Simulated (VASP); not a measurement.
**GaP: single point with PBEsol**

The system is GaP.

```xyz
4
Lattice="2.7192 2.7192 0.0000 -2.7192 2.7192 0.0000 0.0000 0.0000 5.4385" Properties=species:S:1:pos:R:3 pbc="T T T"
Ga    0.0000    0.0000    0.0000
Ga    0.0000    2.7192    2.7192
P     1.3596    1.3596    1.3596
P    -1.3596    1.3596    4.0789
```

```json
{
 "Program": "VASP 6.6.1",
 "Task": "single point",
 "Functional": "PBEsol",
 "Potentials or basis": "VASP PAW PBE potentials, release 64 (Ga_d, P)",
 "Cutoff": "400 eV",
 "k mesh": "6 × 6 × 4",
 "Occupations": "fermi-dirac, width 0.05 eV",
 "Spin": "no spin polarisation"
}
```

```yaml
Pressure: -0.3 GPa
Band_gap_on_the_k_mesh: 1.50 eV
```

Levels at points of the mesh, in eV from the valence-band top:
| k point | band 14 | band 15 | band 16 | band 17 | band 18 | band 19 | band 20 | band 21 | band 22 | band 23 |
| --- | --- | --- | --- | --- | --- | --- | --- | --- | --- | --- |
| (0.00, 0.00, 0.00) | -2.74 | -2.74 | 0.00 | 0.00 | 0.00 | 1.50 | 1.71 | 1.80 | 3.82 | 3.82 |
| (0.50, 0.00, 0.00) | -5.47 | -3.48 | -3.48 | -1.23 | -1.23 | 3.10 | 3.10 | 5.64 | 5.64 | 5.81 |
| (0.50, 0.50, 0.00) | -6.84 | -2.74 | -2.74 | -2.74 | -2.74 | 1.50 | 1.50 | 1.71 | 1.71 | 10.60 |
| (0.00, 0.00, 0.50) | -3.70 | -1.72 | -1.72 | -1.72 | -1.72 | 2.07 | 2.07 | 3.64 | 3.64 | 6.73 |
| (0.50, 0.00, 0.50) | -6.74 | -1.14 | -1.14 | -1.14 | -1.14 | 1.60 | 1.60 | 4.65 | 4.65 | 4.65 |
| (0.50, 0.50, 0.50) | -6.63 | -3.66 | -3.66 | -3.51 | -3.51 | 4.61 | 4.61 | 4.86 | 4.86 | 6.04 |

Run time: 30 s on 1 thread of Intel Xeon 8481C, on a shared host, peak memory 0.19 GiB.

Caveat: the PAW data sets were made with another functional, which shifts forces and pressure a little. A k mesh can miss the band edges.
